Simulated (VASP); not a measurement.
# TePt (Pm-3m) in VASP: further runs

The runs below take TePt through single point, with PBE-based screened hybrid with 25 % exact exchange, r2SCAN+U, PBE.

Program: VASP 6.6.1. These are calculated values, not measurements. Logs are shortened: lines on timing, memory, paths and dates and some standing lists are left out, and cuts for length are marked.

## Step 1: The cell of the first run

Symmetry: Pm-3m, No. 221, cubic system. Conventional cell: a = 3.414 Å, b = 3.414 Å, c = 3.414 Å, α = 90.00°, β = 90.00°, γ = 90.00°. Within 3.9 Å of Pt (site symmetry m-3m) lie 8 Te at 2.96 Å and 6 Pt at 3.41 Å. Te (site symmetry m-3m) has 8 Pt at 2.96 Å and 6 Te at 3.41 Å within 3.9 Å.

## Step 2: Single point, PBE-based screened hybrid with 25 % exact exchange

File POSCAR:

```
TePt
1.0
    3.4141296978      0.0000000000      0.0000000000
    0.0000000000      3.4141296978      0.0000000000
    0.0000000000      0.0000000000      3.4141296978
Pt Te
1 1
Direct
    0.0000000000      0.0000000000      0.0000000000
    0.5000000000      0.5000000000      0.5000000000
```

File INCAR.step1:

```
SYSTEM = TePt
PREC     = Accurate       ! precision mode
ENCUT    = 520            ! plane-wave cutoff, eV
EDIFF    = 1E-5           ! SCF threshold, eV
ISMEAR   = -1             ! smearing method
SIGMA    = 0.05           ! smearing width, eV
LREAL    = .FALSE.        ! projectors in reciprocal space
LASPH    = .TRUE.         ! aspherical terms in the spheres
NELM     = 100            ! most SCF steps
ALGO     = Normal         ! electronic algorithm
ISIF     = 2              ! what is computed and relaxed
LWAVE    = .TRUE.         ! write WAVECAR
LCHARG   = .FALSE.        ! write CHGCAR
NBANDS   = 15             ! bands
GGA      = PE             ! functional
```

File INCAR.step2:

```
SYSTEM = TePt
PREC     = Accurate       ! precision mode
ENCUT    = 520            ! plane-wave cutoff, eV
EDIFF    = 1E-6           ! SCF threshold, eV
ISMEAR   = -1             ! smearing method
SIGMA    = 0.05           ! smearing width, eV
LREAL    = .FALSE.        ! projectors in reciprocal space
LASPH    = .TRUE.         ! aspherical terms in the spheres
NELM     = 100            ! most SCF steps
ALGO     = Normal         ! electronic algorithm
ISIF     = 2              ! what is computed and relaxed
LWAVE    = .FALSE.        ! write WAVECAR
LCHARG   = .FALSE.        ! write CHGCAR
GGA      = PE             ! functional
LHFCALC  = .TRUE.         ! exact exchange
AEXX     = 0.25           ! exact-exchange fraction
HFSCREEN = 0.3            ! screening, 1/A
PRECFOCK = Normal       
NBANDS   = 15             ! bands
ISTART   = 1
```

File KPOINTS:

```
regular mesh
0
G
  4 4 4
  0 0 0
```

Potentials or basis: VASP PAW PBE potentials, release 64 (Pt, Te).

Started as:

```
$ cat potpaw_PBE.64/Pt/POTCAR potpaw_PBE.64/Te/POTCAR > POTCAR
$ cp INCAR.step1 INCAR
$ mpirun -np 1 vasp_std > vasp.out
$ cp INCAR.step2 INCAR
$ mpirun -np 1 vasp_std > vasp.out
```

OUTCAR:

```text
SYSTEM = TePt
   PREC = Accurate
   ENCUT = 520
   EDIFF = 1E-6
   ISMEAR = -1
   LREAL = .FALSE.
   LASPH = .TRUE.
   NELM = 100
   ISIF = 2
   GGA = PE
   LHFCALC = .TRUE.
   AEXX = 0.25
   HFSCREEN = 0.3
   PRECFOCK = Normal
   ISTART = 1

 ion  position               nearest neighbor table
   1  0.000  0.000  0.000-   2 2.96   2 2.96   2 2.96   2 2.96   2 2.96   2 2.96   2 2.96   2 2.96

   2  0.500  0.500  0.500-   1 2.96   1 2.96   1 2.96   1 2.96   1 2.96   1 2.96   1 2.96   1 2.96

  LATTYP: Found a simple cubic cell.
 ALAT       =     3.4141296978

  Lattice vectors:

 A1 = (   3.4141296978,   0.0000000000,   0.0000000000)
 A2 = (   0.0000000000,   3.4141296978,   0.0000000000)
 A3 = (   0.0000000000,   0.0000000000,   3.4141296978)

Analysis of symmetry for initial positions (statically):
=====================================================================
 Subroutine PRICEL returns:
 Original cell was already a primitive cell.

 Routine SETGRP: Setting up the symmetry group for a
 simple cubic supercell.

 Subroutine GETGRP returns: Found 48 space group operations
 (whereof 48 operations were pure point group operations)
 out of a pool of 48 trial point group operations.

The static configuration has the point symmetry O_h .

Analysis of symmetry for dynamics (positions and initial velocities):
=====================================================================
 Subroutine PRICEL returns:
 Original cell was already a primitive cell.

 Routine SETGRP: Setting up the symmetry group for a
 simple cubic supercell.

 Subroutine GETGRP returns: Found 48 space group operations
 (whereof 48 operations were pure point group operations)
 out of a pool of 48 trial point group operations.

The dynamic configuration has the point symmetry O_h .

 Subroutine INISYM returns: Found 48 space group operations
 (whereof 48 operations are pure point group operations),
 and found     1 'primitive' translations

----------------------------------------------------------------------------------------

                                     Primitive cell

  volume of cell :      39.7961

  direct lattice vectors                    reciprocal lattice vectors
     3.414129698  0.000000000  0.000000000     0.292900413  0.000000000  0.000000000
     0.000000000  3.414129698  0.000000000     0.000000000  0.292900413  0.000000000
     0.000000000  0.000000000  3.414129698     0.000000000  0.000000000  0.292900413

  length of vectors
     3.414129698  3.414129698  3.414129698     0.292900413  0.292900413  0.292900413

  position of ions in fractional coordinates (direct lattice)
[... 85 lines left out ...]
  volume/ion in A,a.u.               =      19.90       134.28
  Fermi-wavevector in a.u.,A,eV,Ry     =   1.208282  2.283321 19.863748  1.459944
  Thomas-Fermi vector in A             =   2.343894
   LORBIT       =      0    0 simple, 1 ext, 2 COOP (PROOUT), +10 PAW based schemes
   GGA     = PE    functional components
   LHFCALC =     T    Hartree Fock is set to
   PRECFOCK=normal    Normal, Fast or Accurate (Low or Medium for compatibility)
   ENCUT4O =  -1.0   cutoff for four orbital integrals eV
   NKREDX  =     1    reduce k-point grid by
   NKREDY  =     1    reduce k-point grid by
   NKREDZ  =     1    reduce k-point grid by
   AEXX    =    0.2500 exact exchange contribution
   HFSCREEN=    0.3000 screening length (either q_TF or 0.3 A-1)
   HFSCREENC=   0.3000 screening length for correlation (either q_TF or 0.3 A-1)
   ENCUTFOCK=  -1.0 apply spherical cutoff to Coloumb kernel
   IVDW    =     0    specifies the selected vdW correction
   LEPSILON=     F    determine dielectric tensor
   LRPA    =     F    only Hartree local field effects (RPA)
 non-spin polarized calculation
  energy-cutoff  :      520.00
  volume of cell :       39.80
 maximum number of plane-waves:      1108
 NGX is ok and might be reduce to    28
  NGX = 20; NGY = 20; NGZ = 20

 number of electron      15.9999998 magnetization

 Free energy of the ion-electron system (eV)
  ---------------------------------------------------
  ext. energy  EPLUGINS =         0.00000000
  ---------------------------------------------------
  free energy    TOTEN  =       -10.44680357 eV

  energy without entropy =      -10.44107915  energy(sigma->0) =      -10.44394136

 E-fermi :  10.4631     XC(G=0):  -9.8349

 val. band max:       10.4395691214   @ k =   0.5000   0.5000   0.0000
 cond. band min:      10.6191095952   @ k =   0.5000   0.5000   0.2500
 fundamental gap:      0.1795404738
 Fermi energy:        10.4631476318

 k-point     1 :       0.0000    0.0000    0.0000
  band No.  band energies     occupation
      1      -5.4274      2.00000
      2       5.5114      2.00000
      3       5.5114      2.00000
      4       7.6938      2.00000
      5       7.6938      2.00000
      6       7.6938      2.00000
      7       9.1857      2.00000
      8       9.1857      2.00000
      9       9.1857      2.00000
     10      11.6376      0.00000
     11      17.9343      0.00000
     12      17.9343      0.00000
     13      24.8997      0.00000
     14      24.8997      0.00000
[... 149 lines left out ...]
      2       3.0324      2.00000
      3       3.0324      2.00000
      4       3.0324      2.00000
      5       8.4904      2.00000
      6       8.4904      2.00000
      7      11.8281      0.00000
      8      11.8281      0.00000
      9      11.8281      0.00000
     10      12.0123      0.00000
     11      12.0123      0.00000
     12      12.0123      0.00000
     13      13.1761      0.00000
     14      30.1582      0.00000
     15      30.1583      0.00000

------------------------ aborting loop because EDIFF is reached ----------------------------------------

  FORCE on cell =-STRESS in cart. coord.  units (eV):
  Direction    XX          YY          ZZ          XY          YZ          ZX
  --------------------------------------------------------------------------------------
  -------------------------------------------------------------------------------------
  Total       -0.2053803     -0.2053803     -0.2053803      0.0000000      0.0000000      0.0000000
  in kB       -8.2685510     -8.2685510     -8.2685510      0.0000000      0.0000000      0.0000000
  external PRESSURE =      -8.2685510 kB  Pullay stress =       0.0000000 kB

 VOLUME and BASIS-vectors are now :
 -----------------------------------------------------------------------------
  energy-cutoff  :      520.00
  volume of cell :       39.80
      direct lattice vectors                 reciprocal lattice vectors
     3.414129698  0.000000000  0.000000000     0.292900413  0.000000000  0.000000000
     0.000000000  3.414129698  0.000000000     0.000000000  0.292900413  0.000000000
     0.000000000  0.000000000  3.414129698     0.000000000  0.000000000  0.292900413

 POSITION                                       TOTAL-FORCE (eV/Angst)
 -----------------------------------------------------------------------------------
      0.00000      0.00000      0.00000         0.000000      0.000000      0.000000
      1.70706      1.70706      1.70706         0.000000      0.000000      0.000000
 -----------------------------------------------------------------------------------
    total drift:                               -0.000001     -0.000001     -0.000001

  FREE ENERGIE OF THE ION-ELECTRON SYSTEM (eV)
  ---------------------------------------------------
  free  energy   TOTEN  =       -10.4468035676 eV

  energy  without entropy=      -10.4410791503  energy(sigma->0) =      -10.44394136
```

It took 6.9 min on 1 thread of Intel Xeon Platinum 8259CL at 2.50GHz (Skylake/Cascade Lake), shared host; peak memory 0.26 GiB.

What came out:

```yaml
Free_energy: -10.4468 eV
Pressure: -0.8 GPa
Band_gap_on_the_k_mesh: zero (bands 8 and 9 overlap by 4.32 eV)
```

Levels at points of the mesh, in eV from the Fermi level:
```tsv
k point	band 4	band 5	band 6	band 7	band 8	band 9	band 10	band 11	band 12	band 13
(0.00, 0.00, 0.00)	-2.77	-2.77	-2.77	-1.28	-1.28	-1.28	1.17	7.47	7.47	14.44
(0.50, 0.00, 0.00)	-4.66	-4.58	-2.70	-1.96	3.04	3.04	5.21	5.73	6.60	7.39
(0.50, 0.50, 0.00)	-4.97	-3.53	-3.53	-2.09	-2.04	-0.02	1.21	9.03	9.03	9.74
(0.50, 0.50, 0.50)	-7.43	-1.97	-1.97	1.36	1.36	1.36	1.55	1.55	1.55	2.71
```

Caveat: the k points lie up to 0.46 Å⁻¹ apart, too coarse for converged energies and pressures of a metal; the PAW data sets were made with another functional, which shifts forces and pressure a little; spin-orbit coupling is left out, which moves the levels of the heavy elements.

## Step 3: Single point, r2SCAN+U

This run uses another cell than the first one, of 22.54 Å³/atom.

File POSCAR:

```
TePt
1.0
    3.5591902800      0.0000000000      0.0000000000
    0.0000000000      3.5591902800      0.0000000000
    0.0000000000      0.0000000000      3.5591902800
Pt Te
1 1
Direct
    0.0000000000      0.0000000000      0.0000000000
    0.5000000000      0.5000000000      0.5000000000
```

File INCAR.step1:

```
SYSTEM = TePt
  ALGO = Normal
  EDIFF = 1E-5
  ENCUT = 550
  GGA = PE
  GGA_COMPAT = .FALSE.
  ISMEAR = -1
  LASPH = .TRUE.
  LCHARG = .FALSE.
  LDAU = .TRUE.
  LDAUJ = 0 0
  LDAUL = 2 -1
  LDAUTYPE = 2
  LDAUU = 2 0
  LMAXMIX = 4
  LREAL = .FALSE.
  LWAVE = .TRUE.
  NBANDS = 15
  NELM = 200
  PREC = Accurate
  SIGMA = 0.05
```

File INCAR.step2:

```
SYSTEM = TePt
  ALGO = Normal
  EDIFF = 1E-6
  ENCUT = 550
  GGA_COMPAT = .FALSE.
  ISIF = 2
  ISMEAR = -1
  ISTART = 1
  LASPH = .TRUE.
  LCHARG = .FALSE.
  LDAU = .TRUE.
  LDAUJ = 0 0
  LDAUL = 2 -1
  LDAUPRINT = 1
  LDAUTYPE = 2
  LDAUU = 2 0
  LMAXMIX = 4
  LMIXTAU = .TRUE.
  LREAL = .FALSE.
  LWAVE = .FALSE.
  METAGGA = R2SCAN
  NBANDS = 15
  NELM = 200
  PREC = Accurate
  SIGMA = 0.05
```

File KPOINTS:

```
k-points
0
G
  8 8 8
  0 0 0
```

Potentials or basis: VASP PAW PBE potentials, release 64 (Pt, Te).

Started as:

```
$ cat potpaw_PBE.64/Pt/POTCAR potpaw_PBE.64/Te/POTCAR > POTCAR
$ cp INCAR.step1 INCAR
$ mpirun -np 1 vasp_std > vasp.out
$ cp INCAR.step2 INCAR
$ mpirun -np 1 vasp_std > vasp.out
```

Wall time 76 s (1 thread of Intel Xeon 8481C, shared host); peak memory 0.18 GiB.

It converged, with:

- Free energy: -74.8222 eV
- Pressure: -11.8 GPa
- Band gap on the k mesh: zero (bands 8 and 9 overlap by 3.24 eV)

Levels at points of the mesh, in eV from the Fermi level:
```tsv
k point	band 5	band 6	band 7	band 8	band 9	band 10	band 11	band 12
(0.00, 0.00, 0.00)	-2.48	-2.48	-1.26	-1.26	-1.26	0.43	7.08	7.08
(0.50, 0.00, 0.00)	-3.81	-2.42	-1.93	1.98	1.98	4.95	5.29	6.02
(0.50, 0.50, 0.00)	-3.02	-3.02	-2.11	-2.00	-0.36	0.59	8.66	8.66
(0.50, 0.50, 0.50)	-1.97	-1.97	0.83	0.83	0.83	1.83	1.83	1.83
```

Eigenvalues of the final occupation matrices:
| site | spin | trace | eigenvalues |
| --- | --- | --- | --- |
| site 1 d | 1 | 4.20 | 0.81 0.81 0.81 0.89 0.89 |
| site 1 d | 2 | 4.20 | 0.81 0.81 0.81 0.89 0.89 |

Caveat: the cell stands under tension; the PAW data sets were made with another functional, which shifts forces and pressure a little; spin-orbit coupling is left out, which moves the levels of the heavy elements; U without spin polarisation on a metal has little footing; the U is typed as a test and isn't derived for this compound.

## Step 4: Single point, PBE

This run uses another cell than the first one, of 23.90 Å³/atom.

File INCAR:

```
SYSTEM = TePt
ALGO = Normal
EDIFF = 1E-6
ENCUT = 500
GGA = PE
GGA_COMPAT = .False.
ISIF = 2
ISMEAR = -1
LASPH = .True.
LCHARG = .True.
LELF = .True.
LREAL = .False.
LVHAR = .True.
LWAVE = .False.
NBANDS = 15
NELM = 120
PREC = Accurate
SIGMA = 0.05
```

File KPOINTS:

```
k-points
0
Gamma
  8 8 8
  0 0 0
```

File POSCAR:

```
TePt
1.0
    3.6289960469      0.0000000000      0.0000000000
    0.0000000000      3.6289960469      0.0000000000
    0.0000000000      0.0000000000      3.6289960469
Pt Te
1 1
Direct
    0.0000000000      0.0000000000      0.0000000000
    0.5000000000      0.5000000000      0.5000000000
```

Started as:

```
$ cat potpaw_PBE.64/Pt/POTCAR potpaw_PBE.64/Te/POTCAR > POTCAR
$ mpirun -np 1 vasp_std > vasp.out
```

Run time: 15 s. Hardware: 1 thread of Intel Xeon 8481C, shared host; peak memory 0.17 GiB.

It converged, with:

```yaml
Free_energy: -8.5654 eV
Pressure: -13.4 GPa
Band_gap_on_the_k_mesh: zero (bands 8 and 9 overlap by 2.87 eV)
```

Levels at points of the mesh, in eV from the Fermi level:
| k point | band 4 | band 5 | band 6 | band 7 | band 8 | band 9 | band 10 | band 11 | band 12 | band 13 |
| --- | --- | --- | --- | --- | --- | --- | --- | --- | --- | --- |
| (0.00, 0.00, 0.00) | -2.00 | -2.00 | -2.00 | -1.13 | -1.13 | -1.13 | -0.32 | 6.59 | 6.59 | 11.95 |
| (0.50, 0.00, 0.00) | -3.35 | -3.04 | -1.95 | -1.36 | 1.74 | 1.74 | 4.05 | 4.46 | 5.60 | 6.52 |
| (0.50, 0.50, 0.00) | -3.51 | -2.48 | -2.48 | -1.86 | -1.38 | -0.32 | 0.51 | 7.77 | 7.77 | 8.43 |
| (0.50, 0.50, 0.50) | -5.41 | -1.35 | -1.35 | 0.78 | 0.78 | 0.78 | 1.42 | 1.63 | 1.63 | 1.63 |

Caveat: the cell stands under tension; spin-orbit coupling is left out, which moves the levels of the heavy elements.

## Step 5: Single point, PBE

This run uses another cell than the first one, of 21.19 Å³/atom.

File INCAR:

```
SYSTEM = TePt
PREC = Accurate
ENCUT = 500
EDIFF = 1E-6
ISMEAR = -1
SIGMA = 0.05
LREAL = .FALSE.
LASPH = .TRUE.
NELM = 120
ALGO = Normal
ISIF = 2
LWAVE = .FALSE.
LCHARG = .TRUE.
GGA = PE
LELF = .TRUE.
LVHAR = .TRUE.
NBANDS = 15
GGA_COMPAT = .FALSE.
```

File KPOINTS:

```
Automatic mesh
0
G
  8 8 8
  0 0 0
```

File POSCAR:

```
TePt
1.0
    3.4865333566      0.0000000000      0.0000000000
    0.0000000000      3.4865333566      0.0000000000
    0.0000000000      0.0000000000      3.4865333566
Pt Te
1 1
Direct
    0.0000000000      0.0000000000      0.0000000000
    0.5000000000      0.5000000000      0.5000000000
```

Started as:

```
$ cat potpaw_PBE.64/Pt/POTCAR potpaw_PBE.64/Te/POTCAR > POTCAR
$ mpirun -np 1 vasp_std > vasp.out
```

Wall time 19 s (1 thread of Intel Xeon (Emerald Rapids), shared host); peak memory 0.17 GiB.

It converged, with:

```
Free energy            : -8.8893 eV
Pressure               : -4.7 GPa
Band gap on the k mesh : zero (bands 8 and 9 overlap by 3.52 eV)
```

Levels at points of the mesh, in eV from the Fermi level:
```
           k point  band 4  band 5  band 6  band 7  band 8  band 9  band 10  band 11  band 12  band 13
(0.00, 0.00, 0.00)   -2.40   -2.40   -2.40   -1.32   -1.32   -1.32     0.19     6.69     6.69    13.04
(0.50, 0.00, 0.00)   -3.98   -3.73   -2.34   -1.61    2.20    2.20     4.41     5.11     5.27     6.55
(0.50, 0.50, 0.00)   -4.27   -3.01   -3.01   -1.99   -1.63   -0.41     0.69     7.96     7.96     8.76
(0.50, 0.50, 0.50)   -6.36   -1.59   -1.59    1.00    1.00    1.00     1.18     1.18     1.18     1.54
```

Caveat: the cell stands under tension; spin-orbit coupling is left out, which moves the levels of the heavy elements.

## Step 6: Overview

| level | U | cell | k mesh | cutoff (eV) | grid for exact exchange (PRECFOCK) | share of exact exchange | screening parameter | gap on the mesh (eV) | pressure (GPa) |
| --- | --- | --- | --- | --- | --- | --- | --- | --- | --- |
| PBE-based screened hybrid with 25 % exact exchange | - | a = 3.414 Å, 2 atoms | 4 × 4 × 4 | 520 | Normal | 0.25 | 0.3 1/Å | none | -0.8 |
| r2SCAN+U | Pt d U = 2.0 eV | a = 3.559 Å, 2 atoms | 8 × 8 × 8 | 550 | - | - | - | none | -11.8 |
| PBE | - | a = 3.629 Å, 2 atoms | 8 × 8 × 8 | 500 | - | - | - | none | -13.4 |
| PBE | - | a = 3.487 Å, 2 atoms | 8 × 8 × 8 | 500 | - | - | - | none | -4.7 |

Alike in all rows: task single point; potentials or basis VASP PAW PBE potentials, release 64 (Pt, Te); no spin polarisation; smearing fermi-dirac 0.05 eV.

Caveats: some runs use coarse meshes; spin-orbit coupling is left out, which moves the levels of the heavy elements; the cell stands under tension (at least some runs); the PAW data sets were made with another functional, which shifts forces and pressure a little (at least some runs); U without spin polarisation on a metal has little footing (at least some runs); the U is typed as a test and isn't derived for this compound (at least some runs).

Absolute energies hang on the potentials; compare differences alone.

The gap in the log of VASP goes by the Fermi energy; the results here count the filled bands.